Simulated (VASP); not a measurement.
# Cu5Mo (P-6m2) in VASP: a series of runs, part 2 of 2

VASP 6.6.1. The steps go on from the part before.

**3. Relaxation of cell and atoms, PBE**

This run uses another cell than the first one, of 18.19 Å³/atom, 1.423 times its volume.

Contents of INCAR:

```
PREC = Accurate
ENCUT = 600
EDIFF = 1E-6
ISMEAR = 0
SIGMA = 0.2
LREAL = F
LASPH = T
NELM = 80
ALGO = Normal
ISIF = 3
LWAVE = F
LCHARG = F
GGA = PE
IBRION = 2
NSW = 36
EDIFFG = -0.08
```

Contents of KPOINTS:

```
Automatic mesh
0
Gamma
  6 6 2
```

Contents of POSCAR:

```
Cu5Mo
1.0
    2.9841480700      0.0000000000      0.0000000000
   -1.4920740400      2.5843480400      0.0000000000
    0.0000000000      0.0000000000     14.1543104200
Cu Mo
5 1
Direct
    0.6666666700      0.3333333300      0.8533704300
    0.0000000000      0.0000000000      0.6760535800
    0.6666666700      0.3333333300      0.5000000000
    0.0000000000      0.0000000000      0.3239464200
    0.6666666700      0.3333333300      0.1466295700
    0.0000000000      0.0000000000      0.0000000000
```

Potentials or basis: VASP PAW PBE potentials, release 64 (Cu, Mo_sv).

On the command line:

```
> cat potpaw_PBE.64/Cu/POTCAR potpaw_PBE.64/Mo_sv/POTCAR > POTCAR
> mpirun -np 1 vasp_std > vasp.out
```

It took 9.9 min on 1 thread of Intel Xeon 6975P-C (Granite Rapids), shared host; peak memory 0.3 GiB.

Results (log left out):

```yaml
Free_energy: -28.6902 eV
Relaxed_volume: 12.89 Å³/atom
Relaxed_cell: a = 2.650 Å, b = 2.650 Å, c = 12.720 Å, α = 90.00°, β = 90.00°, γ = 120.00°
Space_group_after_relaxing_to_0.05_Å: P-6m2 (No. 187)
Energy_gained_by_relaxing: 524.5 meV/atom
Ionic_steps: 13
Pressure_after_relaxing: -0.4 GPa
Largest_force_after_relaxing: 0.010 eV/Å
```

Forces in eV/Å, atoms in the order of the input:
```
Cu   0.000  0.000 -0.007
Cu   0.000  0.000 -0.010
Cu   0.000  0.000  0.000
Cu   0.000  0.000  0.010
Cu   0.000  0.000  0.007
Mo   0.000  0.000  0.000
```

Stress tensor (GPa, compression positive):
```
-0.60  0.00  0.00
 0.00 -0.60  0.00
 0.00  0.00 -0.12
```

Step by step:
```
step  energy change (eV)  largest force (eV/Å)  pressure (GPa)  volume (Å³)
   1              0.0000                0.5429          -18.46       109.16
   2             -2.0739                3.2280            6.43        79.24
   3             -2.1128                2.8577            1.32        81.96
   4             -2.7015                1.4856            3.26        78.00
   5             -2.7816                0.8086            5.99        75.95
   6             -2.9364                0.4862           -4.61        80.83
   7             -2.9412                0.4807           -3.08        80.04
   8             -3.0432                0.5679           -1.73        78.64
   9             -3.0738                0.6101            0.33        77.47
  10             -3.1240                0.3128            0.18        77.14
  11             -3.1415                0.0641            0.55        76.82
  12             -3.1459                0.0173           -0.87        77.54
  13             -3.1468                0.0104           -0.44        77.33
```

Final structure:
```
CELL_PARAMETERS angstrom
2.64954 0.00000 0.00000
-1.32477 2.29457 0.00000
0.00000 0.00000 12.71996
ATOMIC_POSITIONS crystal
Cu 0.66667 0.33333 0.82262
Cu 0.00000 0.00000 0.66067
Cu 0.66667 0.33333 0.50000
Cu 0.00000 0.00000 0.33933
Cu 0.66667 0.33333 0.17738
Mo 0.00000 0.00000 0.00000
```

Levels at points of the mesh, in eV from the Fermi level:
```
           k point  band 31  band 32  band 33  band 34  band 35  band 36  band 37  band 38
(0.00, 0.00, 0.00)    -2.06    -1.81    -1.81    -1.63    -1.63    -0.86    -0.86    -0.34
(0.50, 0.00, 0.00)    -1.44    -0.75    -0.02     0.00     1.03     1.15     1.33     1.56
(0.00, 0.00, 0.50)    -1.79    -1.79    -1.64    -1.64    -1.47    -1.16    -0.86    -0.86
(0.50, 0.00, 0.50)    -1.48    -1.00    -0.12     0.60     0.64     1.25     1.33     1.57
```

Caveat: the k points lie up to 0.46 Å⁻¹ apart in the final cell; the volume moved by over 15 % at a fixed basis, so the end points are rough; the relaxation stopped at a loose force limit of 0.08 eV/Å, so its end isn't a converged minimum.

**4. Single point, PBE**

This run uses another cell than the first one, of 16.88 Å³/atom, 1.320 times its volume.

Contents of INCAR:

```
ALGO     = Normal         # electronic algorithm
EDIFF    = 1E-6           # SCF threshold, eV
ENCUT    = 600            # plane-wave cutoff, eV
GGA      = PE             # functional
GGA_COMPAT= False        
ISIF     = 2              # what is computed and relaxed
ISMEAR   = 0              # smearing method
LASPH    = True           # aspherical terms in the spheres
LCHARG   = False          # write CHGCAR
LREAL    = False          # projectors in reciprocal space
LWAVE    = False          # write WAVECAR
NBANDS   = 44             # bands
NELM     = 120            # most SCF steps
PREC     = Accurate       # precision mode
SIGMA    = 0.2            # smearing width, eV
```

Contents of KPOINTS:

```
k-points
0
Gamma
  5 5 3
```

Contents of POSCAR:

```
Cu5Mo
1.0
    4.1161190301      0.0000000000      0.0000000000
   -2.0580595151      3.5646636451      0.0000000000
    0.0000000000      0.0000000000      6.9011654905
Cu Mo
5 1
Direct
    0.0000000000      0.0000000000      0.1689573879
    0.0000000000      0.0000000000      0.8310426121
    0.6666666667      0.3333333333      0.3102957827
    0.6666666667      0.3333333333      0.6897042173
    0.0000000000      0.0000000000      0.5000000000
    0.3333333333      0.6666666667      0.5000000000
```

On the command line:

```
> cat potpaw_PBE.64/Cu/POTCAR potpaw_PBE.64/Mo_sv/POTCAR > POTCAR
> mpirun -np 1 vasp_std > vasp.out
```

Wall time 38 s (1 thread of Intel Xeon 6975P-C (Granite Rapids), shared host); peak memory 0.26 GiB.

The run converged. Its results:

- Free energy: -24.3506 eV
- Pressure: 1.2 GPa
- Largest force: 0.054 eV/Å

Forces on the atoms (eV/Å):
```
Cu   0.000  0.000 -0.054
Cu   0.000  0.000  0.054
Cu   0.000  0.000 -0.051
Cu   0.000  0.000  0.051
Cu   0.000  0.000  0.000
Mo   0.000  0.000  0.000
```

Stress tensor (GPa, compression positive):
```
1.25 0.00 0.00
0.00 1.25 0.00
0.00 0.00 1.10
```

Levels at points of the mesh, in eV from the Fermi level:
| k point | band 32 | band 33 | band 34 | band 35 | band 36 | band 37 |
| --- | --- | --- | --- | --- | --- | --- |
| (0.00, 0.00, 0.00) | -1.56 | -0.84 | -0.84 | 0.38 | 0.38 | 0.63 |

**5. Single point, PBE**

Contents of INCAR:

```
ALGO = Normal
EDIFF = 1E-6
ENCUT = 600
GGA = PE
GGA_COMPAT = False
ISIF = 2
ISMEAR = 0
LASPH = True
LCHARG = True
LELF = True
LREAL = False
LVHAR = True
LWAVE = False
NBANDS = 44
NELM = 120
PREC = Accurate
SIGMA = 0.2
```

Contents of KPOINTS:

```
k-points
0
Gamma
  6 6 2
```

Contents of POSCAR:

```
Cu5Mo
1.0
    2.6423801590     -0.0000000026      0.0000000000
   -1.3211900772      2.2883683454      0.0000000000
    0.0000000000      0.0000000000     12.6912886022
Cu Mo
5 1
Direct
    0.0000000000      0.0000000000      0.8224489745
    0.6666666667      0.3333333333      0.6606793896
    0.0000000000      0.0000000000      0.5000000000
    0.6666666667      0.3333333333      0.3393206104
    0.0000000000      0.0000000000      0.1775510255
    0.6666666667      0.3333333333      0.0000000000
```

Potentials or basis: VASP PAW PBE potentials, release 64 (Cu, Mo_sv).

On the command line:

```
> cat potpaw_PBE.64/Cu/POTCAR potpaw_PBE.64/Mo_sv/POTCAR > POTCAR
> mpirun -np 1 vasp_std > vasp.out
```

OUTCAR:

```text
EDIFF = 1E-6
   ENCUT = 600
   GGA = PE
   ISIF = 2
   ISMEAR = 0
   LASPH = True
   LREAL = False
   NELM = 120
   PREC = Accurate

 ion  position               nearest neighbor table
   1  0.000  0.000  0.822-   2 2.56   2 2.56   2 2.56   6 2.72   6 2.72   6 2.72
   2  0.667  0.333  0.661-   3 2.55   3 2.55   3 2.55   1 2.56   1 2.56   1 2.56
   3  0.000  0.000  0.500-   2 2.55   4 2.55   2 2.55   4 2.55   2 2.55   4 2.55
   4  0.667  0.333  0.339-   3 2.55   3 2.55   3 2.55   5 2.56   5 2.56   5 2.56
[... 855 lines left out ...]
  -------------------------------------------------------------------------------------
  Total        0.1970164      0.1970164      0.4120475      0.0000000     -0.0000000      0.0000000
  in kB        4.1132580      4.1132580      8.6026231      0.0000000     -0.0000000      0.0000000
  external PRESSURE =       5.6097130 kB  Pullay stress =       0.0000000 kB

 VOLUME and BASIS-vectors are now :
 -----------------------------------------------------------------------------
  energy-cutoff  :      600.00
  volume of cell :       76.74
      direct lattice vectors                 reciprocal lattice vectors
     2.642380159 -0.000000003  0.000000000     0.378446681  0.218496293  0.000000000
    -1.321190077  2.288368345  0.000000000     0.000000000  0.436992586  0.000000000
     0.000000000  0.000000000 12.691288602     0.000000000  0.000000000  0.078794205

 POSITION                                       TOTAL-FORCE (eV/Angst)
 -----------------------------------------------------------------------------------
      0.00000      0.00000     10.43794        -0.000000      0.000000     -0.002881
      1.32119      0.76279      8.38487         0.000000     -0.000000     -0.016829
      0.00000      0.00000      6.34564         0.000000      0.000000      0.000000
      1.32119      0.76279      4.30642         0.000000      0.000000      0.016829
      0.00000      0.00000      2.25335        -0.000000      0.000000      0.002881
      1.32119      0.76279      0.00000         0.000000      0.000000      0.000000
 -----------------------------------------------------------------------------------
    total drift:                               -0.000000      0.000000      0.000000

  FREE ENERGIE OF THE ION-ELECTRON SYSTEM (eV)
  ---------------------------------------------------
  free  energy   TOTEN  =       -28.6754613397 eV

  energy  without entropy=      -28.6141539553  energy(sigma->0) =      -28.64480765
```

OSZICAR:

```text
N       E                     dE             d eps       ncg     rms          rms(c)
DAV:   1     0.795414831647E+03    0.79541E+03   -0.33829E+04  1248   0.293E+03
DAV:   2     0.683742859947E+02   -0.72704E+03   -0.70181E+03  1248   0.569E+02
DAV:   3    -0.301168937655E+02   -0.98491E+02   -0.91180E+02  1352   0.242E+02
DAV:   4    -0.357172930640E+02   -0.56004E+01   -0.53497E+01  1816   0.701E+01
[... 11 lines left out ...]
DAV:  16    -0.286754956201E+02   -0.17663E-03   -0.33069E-03  1796   0.586E-01    0.864E-02
DAV:  17    -0.286755081714E+02   -0.12551E-04   -0.10685E-04  1852   0.199E-01    0.678E-02
DAV:  18    -0.286754659903E+02    0.42181E-04   -0.10838E-04  1732   0.178E-01    0.265E-02
DAV:  19    -0.286754616028E+02    0.43875E-05   -0.33282E-05  1732   0.762E-02    0.573E-03
DAV:  20    -0.286754613397E+02    0.26311E-06   -0.13862E-06   788   0.213E-02
   1 F= -.28675461E+02 E0= -.28644808E+02  d E =-.613074E-01
```

stdout:

```text
POSCAR found type information on POSCAR CuMo
 POSCAR found :  2 types and       6 ions
 scaLAPACK will be used
 LDA part: xc-table for (Slater+PW92), standard interpolation
 POSCAR, INCAR and KPOINTS ok, starting setup
 FFT: planning ... GRIDC
 FFT: planning ... GRID_SOFT
 FFT: planning ... GRID
 WAVECAR not read
 entering main loop
```

Wall time 54 s (1 thread of Intel Xeon 6975P-C (Granite Rapids), shared host); peak memory 0.25 GiB.

Results:

```yaml
Free_energy: -28.6755 eV
Pressure: 0.6 GPa
Largest_force: 0.017 eV/Å
```

Forces in eV/Å, atoms in the order of the input:
```
Cu   0.000  0.000 -0.003
Cu   0.000  0.000 -0.017
Cu   0.000  0.000  0.000
Cu   0.000  0.000  0.017
Cu   0.000  0.000  0.003
Mo   0.000  0.000  0.000
```

Caveat: the k points lie up to 0.46 Å⁻¹ apart.

**6. Summary**

```csv
task,spin,cell,k mesh,cutoff (eV),smearing,gap on the mesh (eV),pressure (GPa),largest force (eV/Å)
single point,"collinear, ferromagnetic start","a = 2.640, b = 2.640, c = 12.706 Å, angles 90.0, 90.0, 120.0°, 6 atoms",6 × 6 × 2,520,gaussian 0.1 eV,none,0.4,0.01
relaxation of cell and atoms,off,"relaxed from a = 2.984, b = 2.984, c = 14.154 Å, angles 90.0, 90.0, 120.0°, 6 atoms",6 × 6 × 2,600,gaussian 0.2 eV,none,-0.4,0.01
single point,off,"a = 4.116, b = 4.116, c = 6.901 Å, angles 90.0, 90.0, 120.0°, 6 atoms",5 × 5 × 3,600,gaussian 0.2 eV,none,1.2,0.05
single point,off,"a = 2.642, b = 2.642, c = 12.691 Å, angles 90.0, 90.0, 120.0°, 6 atoms",6 × 6 × 2,600,gaussian 0.2 eV,none,0.6,0.02
```

Alike in all rows: level PBE; potentials or basis VASP PAW PBE potentials, release 64 (Cu, Mo_sv).

Caveats: some runs use coarse meshes; the volume moved by over 15 % at a fixed basis, so the end points are rough (some runs); the relaxation stopped at a loose force limit of 0.08 eV/Å, so its end isn't a converged minimum (some runs).

Absolute energies hang on the potentials; compare differences alone.
